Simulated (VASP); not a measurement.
# CoSn (P6mm) in VASP: a series of runs

Runs on CoSn. Level: PBEsol. Tasks: single point.

All numbers are computed with VASP 6.6.1; they aren't measurements. Logs are shortened: lines on timing, memory, paths and dates and some standing lists are left out, and cuts for length are marked.

## (1) The cell of the first run

It takes space group P6mm (No. 183, hexagonal). Conventional cell: a = 5.220 Å, b = 5.220 Å, c = 4.168 Å, α = 90.00°, β = 90.00°, γ = 120.00°. Within 3.4 Å of Co (site symmetry 2mm) lie 6 Sn at 2.57 to 2.61 Å and 4 Co at 2.61 Å. Sn (site symmetry 3m) has 6 Co at 2.57 Å and 3 Sn at 3.01 Å within 3.4 Å. Sn (site symmetry 6mm) has 6 Co at 2.61 Å within 3.4 Å.

## (2) Single point, PBEsol (atoms displaced along a vibrational mode)

Contents of INCAR:

```
SYSTEM = CoSn
PREC = Accurate ; ENCUT = 520
EDIFF = 1E-7 ; ISMEAR = 0
SIGMA = 0.15 ; LREAL = .False.
LASPH = .True. ; NELM = 100
ALGO = Fast ; ISIF = 2
LWAVE = .False. ; LCHARG = .False.
GGA = PS ; NBANDS = 44
```

Contents of KPOINTS:

```
Automatic mesh
0
Gamma
  12 12 12
  0 0 0
```

Contents of POSCAR:

```
CoSn
1.0
    5.2197158240      0.0000000000      0.0000000000
   -2.6098579120      4.5204065041      0.0000000000
    0.0000000000      0.0000000000      4.1684718855
Co Sn
3 3
Direct
    0.0000000000      0.5000000000     -0.0062132667
    0.5000000000      0.5000000000     -0.0062132667
    0.5000000000      0.0000000000     -0.0062132667
    0.6666666667      0.3333333333      0.4938315112
    0.3333333333      0.6666666667      0.4938315112
    0.0000000000      0.0000000000      0.0215906458
```

Potentials or basis: VASP PAW PBE potentials, release 64 (Co, Sn_d).

Command:

```bash
cat potpaw_PBE.64/Co/POTCAR potpaw_PBE.64/Sn_d/POTCAR > POTCAR
mpirun -np 1 vasp_std > vasp.out
```

OUTCAR:

```text
SYSTEM = CoSn
   PREC = Accurate
   ENCUT = 520
   EDIFF = 1E-7
   ISMEAR = 0
   LREAL = .False.
   LASPH = .True.
   NELM = 100
   ISIF = 2
   GGA = PS

 ion  position               nearest neighbor table
   1  0.000  0.500  0.994-   4 2.57   5 2.57   4 2.57   5 2.57   3 2.61   3 2.61   2 2.61   2 2.61
                             6 2.61   6 2.61
   2  0.500  0.500  0.994-   4 2.57   5 2.57   4 2.57   5 2.57   3 2.61   3 2.61   1 2.61   1 2.61
                             6 2.61   6 2.61
   3  0.500  0.000  0.994-   4 2.57   5 2.57   4 2.57   5 2.57   1 2.61   2 2.61   2 2.61   1 2.61
                             6 2.61   6 2.61
   4  0.667  0.333  0.494-   3 2.57   1 2.57   2 2.57   3 2.57   1 2.57   2 2.57   5 3.01   5 3.01
                             5 3.01   6 3.60   6 3.60   6 3.60   6 3.73   6 3.73   6 3.73
   5  0.333  0.667  0.494-   3 2.57   1 2.57   2 2.57   3 2.57   1 2.57   2 2.57   4 3.01   4 3.01
                             4 3.01   6 3.60   6 3.60   6 3.60   6 3.73   6 3.73   6 3.73
   6  0.000  0.000  0.022-   1 2.61   2 2.61   1 2.61   2 2.61   3 2.61   3 2.61   5 3.60   4 3.60
                             5 3.60   4 3.60   5 3.60   4 3.60   5 3.73   4 3.73   4 3.73   5 3.73

  LATTYP: Found a hexagonal cell.
 ALAT       =     5.2197158240
 C/A-ratio  =     0.7986013082

  Lattice vectors:

 A1 = (   5.2197158240,   0.0000000000,   0.0000000000)
 A2 = (  -2.6098579120,   4.5204065041,   0.0000000000)
 A3 = (   0.0000000000,   0.0000000000,   4.1684718855)

Analysis of symmetry for initial positions (statically):
=====================================================================
 Subroutine PRICEL returns:
 Original cell was already a primitive cell.

 Routine SETGRP: Setting up the symmetry group for a
 hexagonal supercell.

 Subroutine GETGRP returns: Found 12 space group operations
 (whereof 12 operations were pure point group operations)
 out of a pool of 24 trial point group operations.

The static configuration has the point symmetry C_6v.

Analysis of symmetry for dynamics (positions and initial velocities):
=====================================================================
 Subroutine PRICEL returns:
 Original cell was already a primitive cell.

 Routine SETGRP: Setting up the symmetry group for a
 hexagonal supercell.

 Subroutine GETGRP returns: Found 12 space group operations
 (whereof 12 operations were pure point group operations)
 out of a pool of 24 trial point group operations.

The dynamic configuration has the point symmetry C_6v.

[... 111 lines left out ...]
   NFREE  =      0    steps in history (QN), initial steepest desc. (CG)
   ISIF   =      2    stress and relaxation
   ISYM   =      2    0-nonsym 1-usesym 2-fastsym
   POTIM  = 0.5000    time-step for ionic-motion
   TEBEG  =    0.0;   TEEND  =   0.0 temperature during run
   PSTRESS=    0.0 pullay stress
   NELECT =      69.0000    total number of electrons
   NUPDOWN=      -1.0000    fix difference up-down
   EMIN   =  10.00;   EMAX   =-10.00  energy-range for DOS
   EFERMI =   0.00;   METHOD = LEGACY
   ISMEAR =     0;   SIGMA  =   0.15  broadening in eV -4-tet -1-fermi 0-gaus
   EFERMI_NEDOS =   21; number of points for ismear=-14 and -15
   IALGO  =     68    algorithm
   IMIX   =      4    mixing-type and parameters
     AMIX     =   0.40;   BMIX     =  1.00
     AMIX_MAG =   1.60;   BMIX_MAG =  1.00
  volume/ion in A,a.u.               =      16.39       110.62
  Fermi-wavevector in a.u.,A,eV,Ry     =   1.454646  2.748883 28.789877  2.115996
  Thomas-Fermi vector in A             =   2.571773
   LORBIT       =      0    0 simple, 1 ext, 2 COOP (PROOUT), +10 PAW based schemes
   GGA     = PS    functional components
   LHFCALC =     F    Hartree Fock is set to
   AEXX    =    0.0000 exact exchange contribution
   IVDW    =     0    specifies the selected vdW correction
   LEPSILON=     F    determine dielectric tensor
   LRPA    =     F    only Hartree local field effects (RPA)
 non-spin polarized calculation
 RMM-DIIS sequential band-by-band and
 Gauss-broadening in eV      SIGMA  =   0.15
  energy-cutoff  :      520.00
  volume of cell :       98.36
 maximum number of plane-waves:      2674
 NGX is ok and might be reduce to    40
   NGX = 19   NGY = 19   NGZ = 15

 number of electron      69.0000010 magnetization

 Free energy of the ion-electron system (eV)
  ---------------------------------------------------
  ext. energy  EPLUGINS =         0.00000000
  ---------------------------------------------------
  free energy    TOTEN  =       -36.95463837 eV

  energy without entropy =      -36.91473790  energy(sigma->0) =      -36.93468814

 E-fermi :  10.2029     XC(G=0): -12.0969

 val. band max:       10.2028767851   @ k =   0.0833   0.0833   0.3333
 cond. band min:      10.2053030909   @ k =   0.2500   0.1667   0.3333
 fundamental gap:      0.0024263058
 Fermi energy:        10.2029227366

 k-point     1 :       0.0000    0.0000    0.0000
  band No.  band energies     occupation
      1     -11.1949      2.00000
      2     -11.0913      2.00000
      3     -11.0913      2.00000
      4     -11.0839      2.00000
      5     -11.0839      2.00000
      6     -11.0018      2.00000
[... 1117 lines left out ...]
     43      14.8614      0.00000
     44      16.3544      0.00000

 [... further k-points ...]

------------------------ aborting loop because EDIFF is reached ----------------------------------------

  FORCE on cell =-STRESS in cart. coord.  units (eV):
  Direction    XX          YY          ZZ          XY          YZ          ZX
  --------------------------------------------------------------------------------------
  -------------------------------------------------------------------------------------
  Total       -0.0445412     -0.0445412      0.0116136     -0.0000000      0.0000000      0.0000000
  in kB       -0.7255566     -0.7255566      0.1891807     -0.0000000      0.0000000      0.0000000
  external PRESSURE =      -0.4206442 kB  Pullay stress =       0.0000000 kB

 VOLUME and BASIS-vectors are now :
 -----------------------------------------------------------------------------
  energy-cutoff  :      520.00
  volume of cell :       98.36
      direct lattice vectors                 reciprocal lattice vectors
     5.219715824  0.000000000  0.000000000     0.191581311  0.110609521  0.000000000
    -2.609857912  4.520406504  0.000000000     0.000000000  0.221219043  0.000000000
     0.000000000  0.000000000  4.168471885     0.000000000  0.000000000  0.239896064

 POSITION                                       TOTAL-FORCE (eV/Angst)
 -----------------------------------------------------------------------------------
     -1.30493      2.26020      4.14257        -0.000000      0.000000      0.062910
      1.30493      2.26020      4.14257         0.000000      0.000000      0.062910
      2.60986      0.00000      4.14257         0.000000      0.000000      0.062910
      2.60986      1.50680      2.05852        -0.000000      0.000000      0.130330
     -0.00000      3.01360      2.05852         0.000000     -0.000000      0.130330
      0.00000      0.00000      0.09000         0.000000     -0.000000     -0.449392
 -----------------------------------------------------------------------------------
    total drift:                               -0.000000     -0.000000     -0.000205

  FREE ENERGIE OF THE ION-ELECTRON SYSTEM (eV)
  ---------------------------------------------------
  free  energy   TOTEN  =       -36.9546383732 eV

  energy  without entropy=      -36.9147379043  energy(sigma->0) =      -36.93468814
```

Run time: 12 min. Hardware: 1 thread of Oxide Virtual Turin-like, shared host; peak memory 0.51 GiB.

What came out:

- Free energy: -36.9546 eV
- Pressure: 0.0 GPa
- Largest force: 0.449 eV/Å
- Band gap on the k mesh: zero (an odd number of electrons rules out a gap without spin polarisation)

Forces in eV/Å, atoms in the order of the input:
```
Co   0.000  0.000  0.063
Co   0.000  0.000  0.063
Co   0.000  0.000  0.063
Sn   0.000  0.000  0.130
Sn   0.000  0.000  0.130
Sn   0.000  0.000 -0.449
```

Stress tensor (GPa, compression positive):
```
-0.07  0.00  0.00
 0.00 -0.07  0.00
 0.00  0.00  0.02
```

Caveat: the cell differs from its parent crystal (atoms displaced along a vibrational mode); the PAW data sets were made with another functional, which shifts forces and pressure a little; spin-orbit coupling is left out, which moves the levels of the heavy elements; the run has no spin polarisation.

## (3) Single point, PBEsol (atoms displaced along a vibrational mode)

Contents of INCAR:

```
PREC     = Accurate       # precision mode
ENCUT    = 520            # plane-wave cutoff, eV
EDIFF    = 1E-6           # SCF threshold, eV
ISMEAR   = 0              # smearing method
SIGMA    = 0.15           # smearing width, eV
LREAL    = F              # projectors in reciprocal space
LASPH    = T              # aspherical terms in the spheres
NELM     = 100            # most SCF steps
ALGO     = Fast           # electronic algorithm
ISIF     = 2              # what is computed and relaxed
LWAVE    = F              # write WAVECAR
LCHARG   = F              # write CHGCAR
GGA      = PS             # functional
NBANDS   = 44             # bands
```

Contents of KPOINTS:

```
Automatic mesh
0
Gamma
  12 12 12
```

Contents of POSCAR:

```
CoSn
1.0
    5.2197158240      0.0000000000      0.0000000000
   -2.6098579120      4.5204065041      0.0000000000
    0.0000000000      0.0000000000      4.1684718855
Co Sn
3 3
Direct
    0.0000000000      0.5000000000     -0.0051777223
    0.5000000000      0.5000000000     -0.0051777223
    0.5000000000      0.0000000000     -0.0051777223
    0.6666666667      0.3333333333      0.4948595927
    0.3333333333      0.6666666667      0.4948595927
    0.0000000000      0.0000000000      0.0179922048
```

Potentials or basis: VASP PAW PBE potentials, release 64 (Co, Sn_d).

Command:

```bash
cat potpaw_PBE.64/Co/POTCAR potpaw_PBE.64/Sn_d/POTCAR > POTCAR
mpirun -np 1 vasp_std > vasp.out
```

OUTCAR:

```text
PREC = Accurate
   ENCUT = 520
   EDIFF = 1E-6
   ISMEAR = 0
   LREAL = F
   LASPH = T
   NELM = 100
   ISIF = 2
   GGA = PS

 ion  position               nearest neighbor table
   1  0.000  0.500  0.995-   4 2.57   5 2.57   4 2.57   5 2.57   3 2.61   3 2.61   2 2.61   2 2.61
                             6 2.61   6 2.61
   2  0.500  0.500  0.995-   4 2.57   5 2.57   4 2.57   5 2.57   3 2.61   3 2.61   1 2.61   1 2.61
                             6 2.61   6 2.61
   3  0.500  0.000  0.995-   4 2.57   5 2.57   4 2.57   5 2.57   1 2.61   2 2.61   2 2.61   1 2.61
                             6 2.61   6 2.61
[... 1344 lines left out ...]
  Total       -0.0362154     -0.0362154      0.0391417      0.0000000      0.0000000      0.0000000
  in kB       -0.5899336     -0.5899336      0.6376012      0.0000000      0.0000000      0.0000000
  external PRESSURE =      -0.1807553 kB  Pullay stress =       0.0000000 kB

 VOLUME and BASIS-vectors are now :
 -----------------------------------------------------------------------------
  energy-cutoff  :      520.00
  volume of cell :       98.36
      direct lattice vectors                 reciprocal lattice vectors
     5.219715824  0.000000000  0.000000000     0.191581311  0.110609521  0.000000000
    -2.609857912  4.520406504  0.000000000     0.000000000  0.221219043  0.000000000
     0.000000000  0.000000000  4.168471885     0.000000000  0.000000000  0.239896064

 POSITION                                       TOTAL-FORCE (eV/Angst)
 -----------------------------------------------------------------------------------
     -1.30493      2.26020      4.14689        -0.000000      0.000000      0.052823
      1.30493      2.26020      4.14689        -0.000000      0.000000      0.052823
      2.60986      0.00000      4.14689        -0.000000      0.000000      0.052823
      2.60986      1.50680      2.06281         0.000000      0.000000      0.108622
     -0.00000      3.01360      2.06281        -0.000000      0.000000      0.108622
      0.00000      0.00000      0.07500         0.000000     -0.000000     -0.375712
 -----------------------------------------------------------------------------------
    total drift:                               -0.000000     -0.000001     -0.000332

  FREE ENERGIE OF THE ION-ELECTRON SYSTEM (eV)
  ---------------------------------------------------
  free  energy   TOTEN  =       -36.9626007172 eV

  energy  without entropy=      -36.9228459250  energy(sigma->0) =      -36.94272332
```

OSZICAR:

```text
N       E                     dE             d eps       ncg     rms          rms(c)
DAV:   1     0.694384398048E+03    0.69438E+03   -0.31312E+04 11836   0.252E+03
DAV:   2     0.694703755687E+02   -0.62491E+03   -0.60553E+03 11704   0.605E+02
DAV:   3    -0.345174490157E+02   -0.10399E+03   -0.10085E+03 11880   0.225E+02
DAV:   4    -0.399249918407E+02   -0.54075E+01   -0.53608E+01 13340   0.576E+01
DAV:   5    -0.400898464388E+02   -0.16485E+00   -0.16478E+00 15980   0.919E+00    0.163E+01
RMM:   6    -0.419538810665E+02   -0.18640E+01   -0.34765E+01 12662   0.400E+01    0.168E+01
RMM:   7    -0.372906018920E+02    0.46633E+01   -0.10577E+01 12660   0.244E+01    0.475E+00
RMM:   8    -0.369600705808E+02    0.33053E+00   -0.91355E-01 13518   0.525E+00    0.878E-01
RMM:   9    -0.369612668477E+02   -0.11963E-02   -0.16710E-01 16864   0.232E+00    0.318E-01
RMM:  10    -0.369622828837E+02   -0.10160E-02   -0.33414E-02 18364   0.991E-01    0.187E-01
RMM:  11    -0.369624577904E+02   -0.17491E-03   -0.64652E-03 18453   0.512E-01    0.120E-01
RMM:  12    -0.369625630773E+02   -0.10529E-03   -0.19930E-03 20330   0.221E-01    0.366E-02
RMM:  13    -0.369625917528E+02   -0.28676E-04   -0.42371E-04 19706   0.972E-02    0.209E-02
RMM:  14    -0.369625991262E+02   -0.73734E-05   -0.10580E-04 20741   0.475E-02    0.167E-02
RMM:  15    -0.369626011528E+02   -0.20267E-05   -0.21502E-05 16331   0.214E-02    0.469E-03
RMM:  16    -0.369626004776E+02    0.67521E-06   -0.10152E-05 12676   0.200E-02    0.299E-03
RMM:  17    -0.369626007172E+02   -0.23958E-06   -0.37964E-06  8932   0.952E-03
   1 F= -.36962601E+02 E0= -.36942723E+02  d E =-.397548E-01
```

stdout:

```text
POSCAR found type information on POSCAR CoSn
 POSCAR found :  2 types and       6 ions
 scaLAPACK will be used
 -----------------------------------------------------------------------------
|                                                                             |
|                                                                             |
|     You enforced a specific xc type in the INCAR file but a different       |
|     I HOPE YOU KNOW WHAT YOU ARE DOING!                                     |
|                                                                             |
 -----------------------------------------------------------------------------

 LDA part: xc-table for (Slater+PW92), standard interpolation
 POSCAR, INCAR and KPOINTS ok, starting setup
 FFT: planning ... GRIDC
 FFT: planning ... GRID_SOFT
 FFT: planning ... GRID
 WAVECAR not read
 entering main loop
WARNING in EDDRMM: call to ZHEGV failed, returncode =   6  3     41
WARNING in EDDRMM: call to ZHEGV failed, returncode =   8  4     43
WARNING in EDDRMM: call to ZHEGV failed, returncode =   6  3     42
WARNING in EDDRMM: call to ZHEGV failed, returncode =   8  4     42
WARNING in EDDRMM: call to ZHEGV failed, returncode =   8  4     42
```

Run time: 11 min. Hardware: 1 thread of Oxide Virtual Turin-like, shared host; peak memory 0.51 GiB.

Results:

| Quantity | Value |
| --- | --- |
| Free energy | -36.9626 eV |
| Pressure | 0.0 GPa |
| Largest force | 0.376 eV/Å |
| Band gap on the k mesh | zero (an odd number of electrons rules out a gap without spin polarisation) |

Forces on the atoms (eV/Å):
```
Co   0.000  0.000  0.053
Co   0.000  0.000  0.053
Co   0.000  0.000  0.053
Sn   0.000  0.000  0.109
Sn   0.000  0.000  0.109
Sn   0.000  0.000 -0.376
```

Stress tensor (GPa, compression positive):
```
-0.06  0.00  0.00
 0.00 -0.06  0.00
 0.00  0.00  0.06
```

Levels at points of the mesh, in eV from the Fermi level:
```csv
k point,band 32,band 33,band 34,band 35,band 36,band 37
"(0.00, 0.00, 0.00)",-0.47,-0.43,-0.43,0.50,0.65,1.41
"(0.50, 0.00, 0.00)",-0.46,-0.44,0.72,1.03,1.74,1.85
"(0.00, 0.00, 0.50)",-0.53,-0.52,-0.52,-0.42,-0.42,-0.22
"(0.50, 0.00, 0.50)",-0.72,-0.52,-0.46,-0.44,-0.14,0.42
```

Caveat: the cell differs from its parent crystal (atoms displaced along a vibrational mode); the PAW data sets were made with another functional, which shifts forces and pressure a little; spin-orbit coupling is left out, which moves the levels of the heavy elements; the run has no spin polarisation. Spin polarisation is off, so any magnetic state and its effect on volume and gap are missing.
